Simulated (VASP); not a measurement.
# BeSeO4 (P1) in VASP: a series of runs

The runs below take BeSeO4 through relaxation of cell and atoms, single point, with PBE.

Everything below comes from runs of VASP 6.6.1. Logs are shortened: lines on timing, memory, paths and dates and some standing lists are left out, and cuts for length are marked.

## 1. The cell of the first run

The typed cell holds 12 atoms: a = 4.853 Å, b = 4.854 Å, c = 8.129 Å, α = 91.62°, β = 91.37°, γ = 118.95°.

## 2. Relaxation of cell and atoms, PBE

INCAR

```
PREC     = Accurate       # precision mode
ENCUT    = 600            # plane-wave cutoff, eV
EDIFF    = 1E-6           # SCF threshold, eV
ISMEAR   = 0              # smearing method
SIGMA    = 0.02           # smearing width, eV
LREAL    = F              # projectors in reciprocal space
LASPH    = T              # aspherical terms in the spheres
NELM     = 100            # most SCF steps
ALGO     = Normal         # electronic algorithm
ISIF     = 3              # what is computed and relaxed
LWAVE    = F              # write WAVECAR
LCHARG   = F              # write CHGCAR
GGA      = PE             # functional
IBRION   = 2              # ionic algorithm
NSW      = 100            # ionic steps
EDIFFG   = -0.01          # ionic threshold
LUSENCCL = F
```

KPOINTS

```
regular mesh
0
Gamma
  6 6 4
```

POSCAR

```
BeSeO4
1.0
    4.8525350980      0.0000000000      0.0000000000
   -2.3495097795      4.2480231801      0.0000000000
   -0.1937931186     -0.3697056441      8.1181892636
Be Se O
2 2 8
Direct
    0.6289278277      0.2945341458      0.0776125515
    0.3720334483      0.7118443269      0.5788567787
    0.7043909509      0.3728008510      0.4531279426
    0.2915403856      0.6241230277      0.9503957081
    0.7421286949      0.2599429642      0.2641922563
    0.3194857746      0.9714046028      0.0018596880
    0.5231833140      0.5664111917      0.0828499331
    0.9147246557      0.3526405567      0.9544965707
    0.0357098571      0.6882125659      0.5229343333
    0.4223500098      0.4735766234      0.4499249910
    0.6386623075      0.0853691986      0.5786793419
    0.4068627737      0.5991399454      0.7628339049
```

Potentials or basis: VASP PAW PBE potentials, release 64 (Be, Se, O).

Run with:

```
cat potpaw_PBE.64/Be/POTCAR potpaw_PBE.64/Se/POTCAR potpaw_PBE.64/O/POTCAR > POTCAR
mpirun -np 1 vasp_std > vasp.out
```

OUTCAR:

```text
PREC = Accurate
   ENCUT = 600
   EDIFF = 1E-6
   ISMEAR = 0
   LREAL = F
   LASPH = T
   NELM = 100
   ISIF = 3
   GGA = PE
   IBRION = 2
   NSW = 100
   EDIFFG = -0.01

 ion  position               nearest neighbor table
   1  0.629  0.295  0.078-   7 1.63   5 1.64   8 1.65   6 1.65
   2  0.372  0.712  0.579-   9 1.63  12 1.64  11 1.64  10 1.65
   3  0.704  0.373  0.453-   5 1.66  11 1.66  10 1.66   9 1.67
   4  0.292  0.624  0.950-  12 1.66   8 1.66   7 1.66   6 1.66
   5  0.742  0.260  0.264-   1 1.64   3 1.66
   6  0.319  0.971  0.002-   1 1.65   4 1.66
   7  0.523  0.566  0.083-   1 1.63   4 1.66
   8  0.915  0.353  0.954-   1 1.65   4 1.66
   9  0.036  0.688  0.523-   2 1.63   3 1.67
  10  0.422  0.474  0.450-   2 1.65   3 1.66
  11  0.639  0.085  0.579-   2 1.64   3 1.66
  12  0.407  0.599  0.763-   2 1.64   4 1.66

  LATTYP: Found a triclinic cell.
 ALAT       =     4.8544718706
 B/A-ratio  =     2.3662078336
 C/A-ratio  =     0.9996010333
 COS(alpha) =     0.0035064568
 COS(beta)  =     0.4839887514
 COS(gamma) =     0.6207746132

  Lattice vectors:

 A1 = (   2.3495097795,  -4.2480231801,   0.0000000000)
 A2 = (   0.0402775796,  -8.1263407161,  -8.1181892636)
 A3 = (   4.8525350980,   0.0000000000,   0.0000000000)

Analysis of symmetry for initial positions (statically):
=====================================================================
 Subroutine PRICEL returns:
 Original cell was already a primitive cell.

 Routine SETGRP: Setting up the symmetry group for a
 triclinic supercell.

 Subroutine GETGRP returns: Found  1 space group operations
 (whereof  1 operations were pure point group operations)
 out of a pool of  2 trial point group operations.

The static configuration has the point symmetry C_1 .

Analysis of symmetry for dynamics (positions and initial velocities):
=====================================================================
 Subroutine PRICEL returns:
 Original cell was already a primitive cell.

 Routine SETGRP: Setting up the symmetry group for a
 triclinic supercell.

 Subroutine GETGRP returns: Found  1 space group operations
 (whereof  1 operations were pure point group operations)
 out of a pool of  2 trial point group operations.

The dynamic configuration has the point symmetry C_1 .

 Subroutine INISYM returns: Found  1 space group operations
 (whereof  1 operations are pure point group operations),
 and found     1 'primitive' translations

----------------------------------------------------------------------------------------

                                     Primitive cell

  volume of cell :     167.3458

  direct lattice vectors                    reciprocal lattice vectors
     4.852535098  0.000000000  0.000000000     0.206077850  0.113978174  0.010109994
    -2.349509779  4.248023180  0.000000000    -0.000000000  0.235403612  0.010720376
    -0.193793119 -0.369705644  8.118189264     0.000000000 -0.000000000  0.123180178

  length of vectors
     4.852535098  4.854471871  8.128913516     0.235714480  0.235647591  0.123180178

  position of ions in fractional coordinates (direct lattice)
     0.628927828  0.294534146  0.077612552
     0.372033448  0.711844327  0.578856779
     0.704390951  0.372800851  0.453127943
     0.291540386  0.624123028  0.950395708
     0.742128695  0.259942964  0.264192256
     0.319485775  0.971404603  0.001859688
     0.523183314  0.566411192  0.082849933
     0.914724656  0.352640557  0.954496571
     0.035709857  0.688212566  0.522934333
     0.422350010  0.473576623  0.449924991
     0.638662307  0.085369199  0.578679342
     0.406862774  0.599139945  0.762833905

  ion indices of the primitive-cell ions
   primitive index   ion index
                 1           1
                 2           2
                 3           3
                 4           4
                 5           5
                 6           6
                 7           7
                 8           8
                 9           9
                10          10
                11          11
                12          12

----------------------------------------------------------------------------------------

 KPOINTS: regular mesh

Automatic generation of k-mesh.
 Grid dimensions read from file:
 generate k-points for:    6    6    4

 Generating k-lattice:

  Cartesian coordinates                     Fractional coordinates (reciprocal lattice)
     0.034346308  0.018996362  0.001684999     0.166666667  0.000000000  0.000000000
    -0.000000000  0.039233935  0.001786729     0.000000000  0.166666667 -0.000000000
     0.000000000 -0.000000000  0.030795045     0.000000000  0.000000000  0.250000000

  Length of vectors
     0.039285747  0.039274598  0.030795045

  Shift w.r.t. Gamma in fractional coordinates (k-lattice)
     0.000000000  0.000000000  0.000000000

 Subroutine IBZKPT returns following result:
 ===========================================

 Found     76 irreducible k-points:

 Following reciprocal coordinates:
            Coordinates               Weight
  0.000000  0.000000  0.000000      1.000000
  0.166667  0.000000  0.000000      2.000000
  0.333333  0.000000  0.000000      2.000000
  0.500000  0.000000  0.000000      1.000000
  0.000000  0.166667  0.000000      2.000000
  0.166667  0.166667  0.000000      2.000000
[... 16 lines left out ...]
  0.333333  0.000000  0.250000      2.000000
  0.500000  0.000000  0.250000      2.000000
 [... further k-points ...]
   k-points           NKPTS =     76   k-points in BZ     NKDIM =     76   number of bands    NBANDS=     39
   number of dos      NEDOS =    301   number of ions     NIONS =     12
   total plane-waves  NPLWV = 112000
   dimension x,y,z NGX =    40 NGY =   40 NGZ =   70
   dimension x,y,z NGXF=    80 NGYF=   80 NGZF=  140
   ions per type =               2   2   8
   NGX,Y,Z   is equivalent  to a cutoff of  13.70, 13.70, 14.32 a.u.
   NGXF,Y,Z  is equivalent  to a cutoff of  27.41, 27.40, 28.63 a.u.
 SYSTEM =  unknown system
   PREC   = accura    normal or accurate (medium, high low for compatibility)
   ISTART =      0    job   : 0-new  1-cont  2-samecut
   ICHARG =      2    charge: 1-file 2-atom 10-const
   ISPIN  =      1    spin polarized calculation?
   LNONCOLLINEAR =      F non collinear calculations
   LSORBIT =      F    spin-orbit coupling
   LASPH  =      T    aspherical Exc in radial PAW
   ENCUT  =  600.0 eV  44.10 Ry    6.64 a.u.   9.69  9.70 16.24*2*pi/ulx,y,z
   NELM   =    100;   NELMIN=  2; NELMDL= -5     # of ELM steps
   EDIFF  = 0.1E-05   stopping-criterion for ELM
   LREAL  =      F    real-space projection
   EDIFFG = -.1E-01   stopping-criterion for IOM
   NSW    =    100    number of steps for IOM
   IBRION =      2    ionic relax: 0-MD 1-quasi-New 2-CG
   NFREE  =      1    steps in history (QN), initial steepest desc. (CG)
   ISIF   =      3    stress and relaxation
   ISYM   =      2    0-nonsym 1-usesym 2-fastsym
   POTIM  = 0.5000    time-step for ionic-motion
   TEBEG  =    0.0;   TEEND  =   0.0 temperature during run
   PSTRESS=    0.0 pullay stress
   NELECT =      64.0000    total number of electrons
   NUPDOWN=      -1.0000    fix difference up-down
   EMIN   =  10.00;   EMAX   =-10.00  energy-range for DOS
   EFERMI =   0.00;   METHOD = LEGACY
   ISMEAR =     0;   SIGMA  =   0.02  broadening in eV -4-tet -1-fermi 0-gaus
   EFERMI_NEDOS =   21; number of points for ismear=-14 and -15
   IALGO  =     38    algorithm
   IMIX   =      4    mixing-type and parameters
     AMIX     =   0.40;   BMIX     =  1.00
     AMIX_MAG =   1.60;   BMIX_MAG =  1.00
  volume/ion in A,a.u.               =      13.95        94.11
  Fermi-wavevector in a.u.,A,eV,Ry     =   1.188310  2.245581 19.212538  1.412082
  Thomas-Fermi vector in A             =   2.324443
   LORBIT       =      0    0 simple, 1 ext, 2 COOP (PROOUT), +10 PAW based schemes
   GGA     = PE    functional components
   LHFCALC =     F    Hartree Fock is set to
   AEXX    =    0.0000 exact exchange contribution
   IVDW    =     0    specifies the selected vdW correction
   LEPSILON=     F    determine dielectric tensor
   LRPA    =     F    only Hartree local field effects (RPA)
 conjugate gradient relaxation of ions
 non-spin polarized calculation
 Gauss-broadening in eV      SIGMA  =   0.02
  energy-cutoff  :      600.00
  volume of cell :      167.35
 maximum number of plane-waves:      5603
   NGX = 19   NGY = 19   NGZ = 33

--------------------------------------- Ionic step        1  -------------------------------------------

 number of electron      63.9999998 magnetization

 Free energy of the ion-electron system (eV)
  ---------------------------------------------------
  ext. energy  EPLUGINS =         0.00000000
  ---------------------------------------------------
  free energy    TOTEN  =       -69.76316646 eV

  energy without entropy =      -69.76316646  energy(sigma->0) =      -69.76316646

------------------------ aborting loop because EDIFF is reached ----------------------------------------

  FORCE on cell =-STRESS in cart. coord.  units (eV):
  Direction    XX          YY          ZZ          XY          YZ          ZX
  --------------------------------------------------------------------------------------
  -------------------------------------------------------------------------------------
  Total        0.7949231      0.7769587      0.7770021     -0.0479892      0.0196857      0.0047359
  in kB        7.6106366      7.4386445      7.4390599     -0.4594509      0.1884721      0.0453420
  external PRESSURE =       7.4961137 kB  Pullay stress =       0.0000000 kB
[... 119 lines left out ...]
  FREE ENERGIE OF THE ION-ELECTRON SYSTEM (eV)
  ---------------------------------------------------
  free  energy   TOTEN  =       -69.7686699736 eV

  energy  without entropy=      -69.7686699736  energy(sigma->0) =      -69.76866997

[... ionic steps 4 to 17 ...]

--------------------------------------- Ionic step       18  -------------------------------------------

 number of electron      64.0000002 magnetization

------------------------ aborting loop because EDIFF is reached ----------------------------------------
[... 87 lines left out ...]
--------------------------------------- Ionic step       20  -------------------------------------------

 number of electron      64.0000002 magnetization

 Free energy of the ion-electron system (eV)
  ---------------------------------------------------
  ext. energy  EPLUGINS =         0.00000000
  ---------------------------------------------------
  free energy    TOTEN  =       -69.77006722 eV

  energy without entropy =      -69.77006722  energy(sigma->0) =      -69.77006722

 E-fermi :  -0.8193     XC(G=0):  -8.5363

 val. band max:       -0.9301874212   @ k =   0.5000   0.5000   0.0000
 cond. band min:       2.8789906112   @ k =   0.0000   0.0000   0.0000
 fundamental gap:      3.8091780325
 Fermi energy:        -0.8193166392

 k-point     1 :       0.0000    0.0000    0.0000
  band No.  band energies     occupation
      1     -21.8730      2.00000
      2     -21.7006      2.00000
      3     -18.6833      2.00000
      4     -18.4024      2.00000
      5     -18.3655      2.00000
      6     -18.3410      2.00000
[... 997 lines left out ...]
     38       6.7747      0.00000
     39       7.0376      0.00000

 [... further k-points ...]

------------------------ aborting loop because EDIFF is reached ----------------------------------------

  FORCE on cell =-STRESS in cart. coord.  units (eV):
  Direction    XX          YY          ZZ          XY          YZ          ZX
  --------------------------------------------------------------------------------------
  -------------------------------------------------------------------------------------
  Total       -0.0127131      0.0073640     -0.0119645      0.0026871     -0.0055853     -0.0045028
  in kB       -0.1223353      0.0708620     -0.1151314      0.0258570     -0.0537457     -0.0433291
  external PRESSURE =      -0.0555349 kB  Pullay stress =       0.0000000 kB
[... 27 lines left out ...]
  FREE ENERGIE OF THE ION-ELECTRON SYSTEM (eV)
  ---------------------------------------------------
  free  energy   TOTEN  =       -69.7700672202 eV

  energy  without entropy=      -69.7700672202  energy(sigma->0) =      -69.77006722

 reached required accuracy - stopping structural energy minimisation
```

It took 25 min on 1 × NVIDIA H100 80GB with 1 thread of AMD EPYC 7R13 (Zen 3), shared host; peak memory 1.7 GiB.

What came out:

```
Free energy                           : -69.7701 eV
Relaxed volume                        : 13.87 Å³/atom
Relaxed cell                          : a = 4.842 Å, b = 4.844 Å, c = 8.120 Å, α = 91.72°, β = 91.42°, γ = 118.90°
Space group after relaxing (to 0.1 Å) : P1 (No. 1)
Energy gained by relaxing             : 0.6 meV/atom
Ionic steps                           : 20
Pressure after relaxing               : 0.0 GPa
Largest force after relaxing          : 0.009 eV/Å
Band gap on the k mesh                : 3.81 eV (least direct gap 3.92 eV)
```

Forces on the atoms (eV/Å):
```
Be   0.004  0.001  0.001
Be  -0.004  0.002  0.002
Se   0.004  0.003  0.002
Se   0.006 -0.002 -0.005
O   -0.002 -0.001 -0.004
O    0.000 -0.004 -0.004
O   -0.003  0.000 -0.003
O    0.001 -0.001  0.002
O    0.003  0.000  0.005
O   -0.002  0.003  0.000
O    0.002 -0.001 -0.001
O   -0.008  0.001  0.005
```

Step by step:
```tsv
step	energy change (eV)	largest force (eV/Å)	pressure (GPa)	volume (Å³)
1	0.0000	0.2512	0.75	167.35
2	0.0108	0.3846	-1.54	168.93
3	-0.0055	0.0247	-0.12	167.92
4	-0.0058	0.0258	-0.06	167.72
5	-0.0059	0.0770	0.04	167.36
6	-0.0060	0.0489	0.05	167.29
7	-0.0062	0.0404	0.08	167.10
8	-0.0063	0.0318	0.06	167.08
9	-0.0066	0.0211	0.00	167.00
10	-0.0065	0.0686	-0.11	166.86
11	-0.0066	0.0350	-0.05	166.95
12	-0.0067	0.0182	-0.05	166.87
13	-0.0067	0.0253	-0.05	166.86
14	-0.0068	0.0187	-0.02	166.76
15	-0.0068	0.0204	0.03	166.53
16	-0.0069	0.0301	0.00	166.51
17	-0.0069	0.0174	0.01	166.51
18	-0.0069	0.0118	-0.01	166.52
19	-0.0069	0.0157	-0.02	166.52
20	-0.0069	0.0094	-0.01	166.50
```

Final structure:
```
Be Se O
1.0
     4.84232    0.00217   -0.00229
    -2.34266    4.23974   -0.00440
    -0.19740   -0.37970    8.10853
Be Se O
2 2 8
Direct
  0.62890 0.29443 0.07768
  0.37217 0.71220 0.57895
  0.70451 0.37290 0.45320
  0.29118 0.62366 0.95024
  0.74411 0.25869 0.26368
  0.31732 0.97261 0.00165
  0.52511 0.56828 0.08421
  0.91257 0.35002 0.95362
  0.03647 0.69177 0.52366
  0.41964 0.47293 0.44875
  0.64025 0.08565 0.58003
  0.40778 0.59687 0.76210
```

Levels at points of the mesh, in eV from the valence-band top:
```csv
k point,band 30,band 31,band 32,band 33,band 34,band 35
"(0.00, 0.00, 0.00)",-0.36,-0.28,-0.11,3.81,4.61,7.16
"(0.50, 0.00, 0.00)",-0.36,-0.19,-0.09,4.50,4.83,7.41
"(0.00, 0.50, 0.00)",-0.34,-0.22,-0.14,4.60,4.76,7.35
"(0.50, 0.50, 0.00)",-0.35,-0.25,0.00,4.49,4.66,7.34
"(0.00, 0.00, 0.50)",-0.39,-0.29,-0.18,4.26,4.31,7.02
"(0.50, 0.00, 0.50)",-0.31,-0.22,-0.17,4.54,4.83,7.38
"(0.00, 0.50, 0.50)",-0.31,-0.25,-0.21,4.55,4.84,7.35
"(0.50, 0.50, 0.50)",-0.33,-0.26,-0.24,4.57,4.62,7.54
```

A k mesh can miss the band edges.

(Continued in part 2 of 2.)
